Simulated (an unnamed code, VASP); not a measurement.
**Ir in VASP and in the unnamed code**

```
Ir
1.0
     4.30811    0.00000    0.00000
    -2.15405    3.73093    0.00000
     0.00000    0.00000    2.64087
Ir
3
Direct
  0.00000 0.00000 0.00000
  0.33333 0.66667 0.50000
  0.66667 0.33333 0.50000
```

Alike in both runs: task relaxation of cell and atoms; functional r2SCAN; k mesh 9 × 9 × 12; occupations fermi-dirac, width 0.1 eV; no spin polarisation.

|  | VASP | unnamed code |
| --- | --- | --- |
| version | VASP 6.6.1 | unnamed code |
| potentials or method | VASP PAW PBE potentials, release 64 (Ir) | plane waves (500 eV) with PAW, scalar-relativistic |
| plane-wave cutoff (eV) | 600 | 500 |
| valence electrons in the cell | 27 | 51 |

```tsv
	VASP	unnamed code	unnamed code less VASP
relaxed volume (Å³/atom)	14.76	14.66	-0.095
relaxed length of the cell vector where the two differ most in proportion (Å)	4.358	4.349	-0.0099
```

VASP's potentials were made for PBE, not for r2SCAN. VASP's potentials hold 27 valence electrons a cell and the unnamed code's 51, so a difference there can come from the potentials and not from the codes.

Neither program's run includes spin-orbit coupling.

Run times:

|  | VASP | unnamed code |
| --- | --- | --- |
| wall time | not given | 94 s |
| run on | 1 core | 1 thread |
| processor | AMD EPYC 9R45 (Zen 5) | Intel Xeon Platinum 8259CL (Skylake/Cascade Lake) |
| launch command | `mpirun -np 1 vasp_std > vasp.out` | `dft run input.yaml --threads 1 --pin off --max-ram 3584MiB --backend cpu --events-out ev --progress --plain --runs-dir out` |

Each time is that of a single run on a shared host, so it is rough. The unnamed code's time covers its whole relaxation, of 6 steps. The unnamed code was a development build.
